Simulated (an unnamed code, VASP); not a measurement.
## Si: VASP beside the unnamed code

INCAR

```
PREC     = Accurate       # precision mode
ENCUT    = 600            # plane-wave cutoff, eV
EDIFF    = 1E-7           # SCF threshold, eV
ISMEAR   = 0              # smearing method
SIGMA    = 0.1            # smearing width, eV
LREAL    = False          # projectors in reciprocal space
LASPH    = True           # aspherical terms in the spheres
NELM     = 100            # most SCF steps
ALGO     = Normal         # electronic algorithm
ISIF     = 3              # what is computed and relaxed
LWAVE    = False          # write WAVECAR
LCHARG   = False          # write CHGCAR
GGA      = PE             # functional
IBRION   = 2              # ionic algorithm
NSW      = 90             # ionic steps
EDIFFG   = -0.04          # ionic threshold
```

File KPOINTS:

```
Automatic mesh
0
Gamma
  4 4 4
```

File POSCAR:

```
Si
1.0
   -2.9666793400      2.9666793400      4.7904356700
    2.9666793400     -2.9666793400      4.7904356700
    2.9666793400      2.9666793400     -4.7904356700
Si
12
Direct
    0.4753441000      0.6947535000      0.5000000000
    0.1947535000      0.9753441000      0.5000000000
    0.3052465000      0.8052465000      0.7805906100
    0.0246559000      0.5246559000      0.2194093900
    0.6947535000      0.1947535000      0.2194093900
    0.9753441000      0.4753441000      0.7805906100
    0.5246559000      0.3052465000      0.5000000000
    0.8052465000      0.0246559000      0.5000000000
    0.6218662800      0.6218662800      0.0000000000
    0.3781337200      0.3781337200      0.0000000000
    0.1218662800      0.1218662800      0.0000000000
    0.8781337200      0.8781337200      0.0000000000
```

Input for the unnamed code:

```yaml
crystal:
  lattice:
    - [-2.96667934, 2.96667934, 4.79043567]
    - [2.96667934, -2.96667934, 4.79043567]
    - [2.96667934, 2.96667934, -4.79043567]
  atoms:
    - { symbol: Si, position: [0.4753441, 0.6947535, 0.5] }
    - { symbol: Si, position: [0.1947535, 0.9753441, 0.5] }
    - { symbol: Si, position: [0.3052465, 0.8052465, 0.78059061] }
    - { symbol: Si, position: [0.0246559, 0.5246559, 0.21940939] }
    - { symbol: Si, position: [0.6947535, 0.1947535, 0.21940939] }
    - { symbol: Si, position: [0.9753441, 0.4753441, 0.78059061] }
    - { symbol: Si, position: [0.5246559, 0.3052465, 0.5] }
    - { symbol: Si, position: [0.8052465, 0.0246559, 0.5] }
    - { symbol: Si, position: [0.62186628, 0.62186628, 0.0] }
    - { symbol: Si, position: [0.37813372, 0.37813372, 0.0] }
    - { symbol: Si, position: [0.12186628, 0.12186628, 0.0] }
    - { symbol: Si, position: [0.87813372, 0.87813372, 0.0] }
basis:
  ecutwfc: 420
kpoints:
  mp_grid: { grid: [4, 4, 4] }
hamiltonian:
  xc: pbe
scf:
  occupations: { method: gaussian, width: 0.1 }
  lower_state_search: "off"
output:
  forces: true
  stress: true
  eigenvalues: true
relax:
  adjacent_minimum: "off"
  f_tol: 0.04
  max_steps: 70
  cell: { stress_tol: 0.4 }
```

Alike in both runs: task relaxation of cell and atoms; functional PBE; k mesh 4 × 4 × 4; occupations gaussian, width 0.1 eV; no spin polarisation.

|  | VASP | unnamed code |
| --- | --- | --- |
| version | VASP 6.6.1 | unnamed code |
| potentials or method | VASP PAW PBE potentials, release 64 (Si), cutoff 600 eV | scalar-relativistic, plane waves, PAW |
| valence electrons in the cell | 48 | 48 |

VASP gave:

| Quantity | Value |
| --- | --- |
| gap on the k mesh at the Fermi level, each at its own relaxed structure (eV) | none |
| relaxed volume (Å³/atom) | 18.27 |
| relaxed cell length with the largest relative difference (Å) | 7.672 |

Q: What did the unnamed code give for the same quantities?

A: gap on the k mesh at the Fermi level, each at its own relaxed structure (eV): none; relaxed volume (Å³/atom): 18.29; relaxed cell length with the largest relative difference (Å): 7.669.

A gap of «none» marks a metal or a gap that the smearing closes.

The k mesh is coarse, so the values compare programs but aren't converged. Noted on VASP's run: the volume moved by over 15 %.

How long it took:

|  | VASP | unnamed code |
| --- | --- | --- |
| wall time | not given | 97 s |
| run on | 1 core | 1 thread |
| processor | Intel Xeon 6975P-C (Granite Rapids) | Arm Neoverse V1 |
| launch command | `mpirun -np 1 vasp_std > vasp.out` | `dft run input.yaml --threads 1 --pin off --max-ram 2560MiB --backend cpu --events-out ev --progress --plain --runs-dir out` |

Each run was timed once on a shared host, so it is rough. The unnamed code's time covers its whole relaxation, of 15 steps. The unnamed code was a development build. These times show the scale of the cost.
